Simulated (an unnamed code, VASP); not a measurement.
# One calculation of BeTe, two programs

File POSCAR:

```
BeTe
1.0
    4.0308527429      0.0000000000      0.0000000000
   -2.0154263714      3.4908208742      0.0000000000
    0.0000000000      0.0000000000      8.1440445297
Be Te
2 2
Direct
    0.3333333333      0.6666666667      0.2500000000
    0.6666666667      0.3333333333      0.7500000000
    0.6666666667      0.3333333333      0.2500000000
    0.3333333333      0.6666666667      0.7500000000
```

The input INCAR.step1:

```
PREC = Accurate
ENCUT = 520
EDIFF = 1E-5
ISMEAR = 0
SIGMA = 0.01
LREAL = False
LASPH = True
NELM = 80
ALGO = Normal
ISIF = 2
LWAVE = True
LCHARG = False
NBANDS = 16
GGA = PE
```

File INCAR.step2:

```
PREC = Accurate
ENCUT = 520
EDIFF = 1E-6
ISMEAR = 0
SIGMA = 0.01
LREAL = False
LASPH = True
NELM = 80
ALGO = Normal
ISIF = 2
LWAVE = False
LCHARG = False
GGA = PE
LHFCALC = True
HFSCREEN = 0.2079
PRECFOCK = Normal
NBANDS = 16
ISTART = 1
```

KPOINTS

```
regular mesh
0
Gamma
  6 6 2
```

Input for the unnamed code:

```yaml
crystal:
  lattice:
    - [4.0308527429, 0.0, 0.0]
    - [-2.0154263714, 3.4908208742, 0.0]
    - [0.0, 0.0, 8.1440445297]
  atoms:
    - { symbol: Be, position: [0.3333333333, 0.6666666667, 0.25] }
    - { symbol: Be, position: [0.6666666667, 0.3333333333, 0.75] }
    - { symbol: Te, position: [0.6666666667, 0.3333333333, 0.25] }
    - { symbol: Te, position: [0.3333333333, 0.6666666667, 0.75] }
kpoints:
  mp_grid: { grid: [6, 6, 2] }
  band_path:
    path:
      - [0.0, 0.0, 0.0]
      - [0.5, 0.0, 0.0]
      - [0.3333333333, 0.3333333333, 0.0]
      - [0.0, 0.0, 0.5]
      - [0.5, 0.0, 0.5]
      - [0.3333333333, 0.3333333333, 0.5]
      - [0.229167, 0.234375, 0.0]
      - [0.0, -0.5, 0.302083]
      - [0.0, -0.5, 0.25]
    npoints: 1
hamiltonian:
  xc: hse06
scf:
  occupations: { method: fixed }
  n_extra_bands: 5
output:
  forces: true
  stress: true
  eigenvalues: true
```

Alike in both runs: task single point; functional HSE06; k mesh 6 × 6 × 2; no spin polarisation.

```csv
,VASP,unnamed code
version,VASP 6.6.1,unnamed code
potentials or method,"VASP PAW PBE potentials, release 64 (Be, Te)","plane waves, PAW"
plane-wave cutoff (eV),520,420
occupations,"gaussian, width 0.01 eV",fixed
valence electrons in the cell,16,36
```

The unnamed code gave:

- gap on the k mesh at the Fermi level (eV): 3.57
- pressure (GPa): -0.4
- traceless stress, the component that is largest in VASP (GPa): 0.45

Q: Which values does VASP return?

A: gap on the k mesh at the Fermi level (eV): 3.58; pressure (GPa): -0.4; traceless stress, the component that is largest in VASP (GPa): 0.48.

VASP's potentials hold 16 valence electrons a cell and the unnamed code's 36, so a difference there can come from the potentials and not from the codes. The unnamed code's warnings: stress exchange threshold loose, stress scf threshold loose.

Spin-orbit coupling is off throughout.

Time and hardware:

|  | unnamed code | VASP |
| --- | --- | --- |
| wall time | 202 s | not given |
| run on | 2 threads | 1 core |
| processor | AMD EPYC (Zen 3) | AMD EPYC 9R45 (Zen 5) |
| launch command | `dft run input.yaml --threads 2 --pin off --max-ram 2211MiB --backend cpu --events-out ev --progress --plain --runs-dir out` | `mpirun -np 1 vasp_std > vasp.out` |

Each time is that of a single run on a shared host, so it is rough. A run may also have computed things that aren't shown. The unnamed code was a development build.
